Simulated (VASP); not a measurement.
A run of VASP 6.6.1 is set up as follows.

The input POSCAR:

```
Sr2H3NO6
1.0
    5.1922340000      0.2749830000     -0.5258220000
   -0.4686870000      4.7319500000     -0.3637200000
    1.5781880000      0.6398470000      5.5747560000
Sr O N H
2 6 1 3
Direct
    0.0771090000      0.5540170000      0.6172660000
    0.5445030000      0.9264530000      0.9699540000
    0.3940550000      0.0087770000      0.4433370000
    0.6852090000      0.8053860000      0.4500080000
    0.2866630000      0.4149220000      0.9986600000
    0.7278700000      0.1777910000      0.3578190000
    0.9654850000      0.4281070000      0.1862680000
    0.0859620000      0.0784880000      0.3437960000
    0.5640030000      0.3478670000      0.6325800000
    0.4707930000      0.5288090000      0.3037010000
    0.6767820000      0.4328230000      0.9115410000
    0.9925110000      0.2256750000      0.9634560000
```

File INCAR.step1:

```
SYSTEM = Sr2H3NO6
  ALGO = Normal
  EDIFF = 1E-4
  ENCUT = 520
  GGA = PE
  ISMEAR = 1
  LASPH = .TRUE.
  LCHARG = .FALSE.
  LREAL = .FALSE.
  LWAVE = .TRUE.
  NBANDS = 44
  NELM = 80
  PREC = Accurate
  SIGMA = 0.2756
```

INCAR.step2

```
SYSTEM = Sr2H3NO6
  ALGO = Normal
  EDIFF = 1E-7
  ENCUT = 520
  ISIF = 2
  ISMEAR = 1
  ISTART = 1
  LASPH = .TRUE.
  LCHARG = .TRUE.
  LELF = .TRUE.
  LMIXTAU = .TRUE.
  LREAL = .FALSE.
  LVHAR = .TRUE.
  LWAVE = .FALSE.
  METAGGA = R2SCAN
  NBANDS = 44
  NELM = 80
  PREC = Accurate
  SIGMA = 0.2756
```

The input KPOINTS:

```
Automatic mesh
0
Gamma
  4 4 3
  0 0.5 0
```

Potentials or basis: VASP PAW PBE potentials, release 64 (Sr_sv, O, N, H).

Launch:

```bash
$ cat potpaw_PBE.64/Sr_sv/POTCAR potpaw_PBE.64/O/POTCAR potpaw_PBE.64/N/POTCAR potpaw_PBE.64/H/POTCAR > POTCAR
$ cp INCAR.step1 INCAR
$ mpirun -np 1 vasp_std > vasp.out
$ cp INCAR.step2 INCAR
$ mpirun -np 1 vasp_std > vasp.out
```

Problem. Estimate the largest force.

Solution. 3.662 eV/Å.

Problem. Predict the pressure.

Solution. -4.7 GPa.

Problem. Estimate the band gap on the k mesh.

Solution. Zero (bands 32 and 33 overlap by 0.04 eV).

Stress tensor (GPa, compression positive):
```
-1.96  0.54 -8.62
 0.54 -3.38 -5.73
-8.62 -5.73 -8.89
```

Caveat: the k points lie up to 0.37 Å⁻¹ apart; the PAW data sets were made with another functional, which shifts forces and pressure a little.

The r2SCAN single point behind this (12 atoms in its input) needed 8.2 min on one MPI rank of AMD EPYC 9R45 (Zen 5). The host was shared with other jobs, which can slow a run.
